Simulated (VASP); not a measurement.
Here is a VASP 6.6.1 calculation.

File INCAR:

```
  PREC = Accurate
  ENCUT = 450
  EDIFF = 1E-7
  ISMEAR = 1
  SIGMA = 0.05
  LREAL = F
  LASPH = T
  NELM = 200
  ALGO = Normal
  ISIF = 2
  LWAVE = F
  LCHARG = F
  ISPIN = 2
  MAGMOM = 0.5 0
  LORBIT = 11
  GGA = CA
  IBRION = 2
  NSW = 60
  EDIFFG = -0.01
  GGA_COMPAT = F
  NELMIN = 4
  KPAR = 4
```

The input KPOINTS:

```
regular mesh
0
Gamma
  8 8 8
```

Contents of POSCAR:

```
BP
1.0
    3.2088505700      0.0000000000      0.0000000000
    1.6044252850      2.7789461106      0.0000000000
    1.6044252850      0.9263153702      2.6200155191
P B
1 1
Direct
    0.7460070000      0.7649360000      0.7478420000
    0.9946080000      0.9849000000      0.0509460000
```

Potentials or basis: VASP PAW LDA potentials, release 64 (P, B).

Launch:

```sh
$ cat potpaw_LDA.64/P/POTCAR potpaw_LDA.64/B/POTCAR > POTCAR
$ mpirun -np 4 vasp_std > vasp.out
```

(1) Estimate the net moment.

(2) Predict the band gap on the k mesh.

(3) Predict the energy gained by relaxing.

Results:

(1) 0.00 μB per cell.

(2) 1.21 eV (least direct gap 3.37 eV).

(3) 112.4 meV/atom.

Caveat: the cell differs from its parent crystal (atoms moved at random).

Time and hardware: a run of the LDA relaxation behind this (2 atoms in its input) needed 64 s on 4 MPI ranks of AMD EPYC 7R13 (Zen 3). The host was shared, so the time is rough.
